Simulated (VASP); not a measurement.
A run of VASP 6.6.1 is set up as follows.

The input INCAR:

```
SYSTEM = Ge
ALGO     = Normal         ! electronic algorithm
EDIFF    = 1E-6           ! SCF threshold, eV
ENCUT    = 500            ! plane-wave cutoff, eV
GGA      = CA             ! functional
GGA_COMPAT= .FALSE.      
ISIF     = 2              ! what is computed and relaxed
ISMEAR   = -1             ! smearing method
LASPH    = .TRUE.         ! aspherical terms in the spheres
LCHARG   = .FALSE.        ! write CHGCAR
LREAL    = .FALSE.        ! projectors in reciprocal space
LWAVE    = .FALSE.        ! write WAVECAR
NBANDS   = 21             ! bands
NELM     = 120            ! most SCF steps
PREC     = Accurate       ! precision mode
SIGMA    = 0.1            ! smearing width, eV
```

Contents of KPOINTS:

```
k-points
0
G
  11 11 6
  0 0 0
```

POSCAR

```
Ge
1.0
    1.4880529300     -2.5946896100      0.0000000000
    1.4880529300      2.5946896100      0.0000000000
    0.0000000000      0.0000000000      4.7275957900
Ge
2
Direct
    0.6665533705      0.3334466295      0.2500000005
    0.3334466295      0.6665533705      0.7499999995
```

Potentials or basis: VASP PAW LDA potentials, release 64 (Ge_d).

Run with:

```bash
$ cat potpaw_LDA.64/Ge_d/POTCAR > POTCAR
$ mpirun -np 1 vasp_std > vasp.out
```

(1) Predict the largest force.

(2) Predict the band gap on the k mesh.

(3) Estimate the pressure.

Results:

(1) 0.005 eV/Å.

(2) zero (bands 14 and 15 overlap by 9.24 eV).

(3) -1.3 GPa.

Caveat: the stress differs along the axes, from -3 to 3 GPa.

Time and hardware: the LDA single point behind this (2 atoms in its input) took 75 s on one MPI rank of Intel Xeon 8481C. The host was shared with other jobs.
